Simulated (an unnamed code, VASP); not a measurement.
TePb in VASP and in the unnamed code

```xyz
2
Lattice="0.0000 3.1905 3.1905 3.1905 0.0000 3.1905 3.1905 3.1905 0.0000" Properties=species:S:1:pos:R:3 pbc="T T T"
Te    3.1905    3.1905    3.1905
Pb    0.0000    0.0000    0.0000
```

Alike in both runs: functional LDA; k mesh 10 × 10 × 10; occupations gaussian, width 0.02 eV; no spin polarisation.

The unnamed code relaxed the structure, and its values are those at the end. VASP's run is a single point on that final structure, the one shown.

```csv
,VASP,unnamed code
version,VASP 6.6.1,unnamed code
potentials or method,"VASP PAW LDA potentials, release 64 (Te, Pb_d), cutoff 500 eV","scalar-relativistic, plane waves, PAW"
valence electrons in the cell,20,30
```

```tsv
	VASP	unnamed code	unnamed code less VASP
gap on the k mesh at the Fermi level (eV)	0.55	0.58	+0.022
least direct gap on the mesh (eV)	0.55	0.58	+0.022
pressure (GPa)	0.1	0.0	-0.07
```

LDA's correlation is that of Perdew and Zunger in VASP and of Perdew and Wang (1992) in the unnamed code. VASP's potentials hold 20 valence electrons a cell and the unnamed code's 30, so a difference there can come from the potentials and not from the codes.

Neither program's run includes spin-orbit coupling.

Time and hardware:

|  | VASP | unnamed code |
| --- | --- | --- |
| wall time | not given | 5.4 s |
| run on | 1 core | 2 threads |
| processor | Intel Xeon 6975P-C | Arm Neoverse V1 |
| launch command | `mpirun -np 1 vasp_std > vasp.out` | `dft run input.yaml --threads 2 --pin off --max-ram 5120MiB --backend cpu --events-out ev --progress --plain --runs-dir out` |

Each time is that of a single run on a host shared with other jobs, which can slow it. The unnamed code's time covers its whole relaxation, of 2 steps. The unnamed code was a development build. These times show the scale of the cost.
